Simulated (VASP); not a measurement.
Here is a VASP 6.6.1 calculation.

Contents of POSCAR:

```
Be
1.0
    2.2853000000      0.0000000000      0.0000000000
   -1.1426500000      1.9791278553      0.0000000000
    0.0000000000      0.0000000000      3.5842000000
Be
2
Direct
    0.3333333333      0.6666666667      0.2500000000
    0.6666666667      0.3333333333      0.7500000000
```

The input INCAR.step1:

```
  PREC = Accurate
  ENCUT = 600
  ISMEAR = -1
  SIGMA = 0.05
  LREAL = False
  LASPH = True
  NELM = 60
  GGA = PE
  ALGO = Normal
  EDIFF = 1E-4
  LWAVE = True
  LCHARG = False
```

The input INCAR.step2:

```
  PREC = Accurate
  ENCUT = 600
  EDIFF = 1E-7
  ISMEAR = -1
  SIGMA = 0.05
  LREAL = False
  LASPH = True
  NELM = 60
  ALGO = Normal
  ISIF = 3
  LWAVE = False
  LCHARG = False
  METAGGA = R2SCAN
  LMIXTAU = True
  IBRION = 2
  NSW = 100
  EDIFFG = -0.002
  ISTART = 1
```

Contents of KPOINTS:

```
Automatic mesh
0
Gamma
  24 24 14
```

Potentials or basis: VASP PAW PBE potentials, release 64 (Be).

Command:

```bash
$ cat potpaw_PBE.64/Be/POTCAR > POTCAR
$ cp INCAR.step1 INCAR
$ mpirun -np 1 vasp_std > vasp.out
$ cp INCAR.step2 INCAR
$ mpirun -np 1 vasp_std > vasp.out
```

(1) Predict the relaxed volume.

(2) Predict the space group after relaxing (to 0.1 Å).

(3) What does it give for the relaxed cell?

(4) Estimate the band gap on the k mesh.

Results:

(1) 7.92 Å³/atom.

(2) P6_3/mmc (No. 194).

(3) a = 2.264 Å, b = 2.264 Å, c = 3.567 Å, α = 90.00°, β = 90.00°, γ = 120.00°.

(4) zero (bands 2 and 3 overlap by 2.21 eV).

Caveat: the PAW data sets were made with another functional, which shifts forces and pressure a little.

Cost: the r2SCAN cell relaxation behind this (2 atoms in its input) took 8.9 min on one MPI rank of Intel Xeon 8481C. The host was shared with other jobs, which can slow a run.
